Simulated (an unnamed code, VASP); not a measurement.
## One calculation of NbAs, two programs

```
Nb As
1.0
     0.00000    2.38374    2.38374
     2.38374    0.00000    2.38374
     2.38374    2.38374    0.00000
Nb As
1 1
Direct
  0.00000 0.00000 0.00000
  0.50000 0.50000 0.50000
```

Change from the starting cell: volume scaled by 0.78, crystal datasets.

Alike in both runs: task single point; functional LDA; k mesh 14 × 14 × 14; occupations fermi-dirac, width 0.05 eV; no spin polarisation.

```csv
,VASP,unnamed code
version,VASP 6.6.1,unnamed code
potentials or method,"VASP PAW LDA potentials, release 64 (Nb_sv, As), cutoff 500 eV","all-electron PAW with datasets made for the crystal, scalar-relativistic"
```

```tsv
	VASP	unnamed code	unnamed code less VASP
pressure (GPa)	71.9	70.7	-1.19
```

LDA's correlation is that of Perdew and Zunger in VASP and of Perdew and Wang (1992) in the unnamed code. Both programs put the cell under a high pressure, so it lies far from rest at this level. The unnamed code ran all-electron here, and VASP with PAW potentials.

Noted on VASP's run: the cell as given lies far from equilibrium.

Run times:

|  | VASP | unnamed code |
| --- | --- | --- |
| wall time | not given | 16 s |
| run on | 1 core | 1 thread |
| processor | Intel Xeon 8259CL | Arm Neoverse V1 |
| launch command | `mpirun -np 1 vasp_std > vasp.out` | `dft run input.yaml --threads 1 --pin off --max-ram 2048MiB --backend cpu --events-out ev --progress --plain --runs-dir out` |

Each run was timed once on a shared host, so it is rough. A time includes anything else that the run computed. The unnamed code was a development build. These times show the scale of the cost.
